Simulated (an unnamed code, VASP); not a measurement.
**BeBCl2: VASP beside the unnamed code**

```
Be B Cl
1.0
     3.21253    0.00000    0.00000
    -1.60626    2.78213    0.00000
     0.00000    0.00000   14.93036
Be B Cl
2 2 4
Cartesian
  0.0000 1.8548 13.2957
  1.6063 0.9274 1.6347
  1.6063 0.9274 5.8251
  0.0000 1.8548 9.1052
  1.6063 0.9274 12.2260
  0.0000 0.0000 0.0000
  0.0000 1.8548 2.7043
  0.0000 0.0000 7.4652
```

Alike in both runs: task single point; functional PBE; k mesh 12 × 12 × 4; occupations gaussian, width 0.1 eV; no spin polarisation.

|  | VASP | unnamed code |
| --- | --- | --- |
| version | VASP 6.6.1 | unnamed code |
| potentials or method | VASP PAW PBE potentials, release 64 (Be, B, Cl) | scalar-relativistic, plane waves, PAW |
| plane-wave cutoff (eV) | 520 | 420 |
| valence electrons in the cell | 38 | 38 |

```csv
,VASP,unnamed code,unnamed code less VASP
gap on the k mesh at the Fermi level (eV),none,none,-
pressure (GPa),0.0,0.0,+0.02
rms of the force components (eV/Å),0.005,0.003,-0.0020
```

Atom by atom the forces differ by 0.004 eV/Å (rms over components). A gap of «none» marks a metal or a gap that the smearing closes.

How long it took:

|  | VASP | unnamed code |
| --- | --- | --- |
| wall time | not given | 112 s |
| run on | 1 core | 1 thread |
| processor | virtual AMD Turin | Intel Xeon at 2.7 GHz |
| launch command | `mpirun -np 1 vasp_std > vasp.out` | `dft run input.yaml --threads 1 --pin off --max-ram 2560MiB --backend cpu --events-out ev --progress --plain --runs-dir out` |

Each run was timed once on a host shared with other jobs, which can slow it. A time includes anything else that the run computed. The unnamed code was a development build. These times show the scale of the cost.
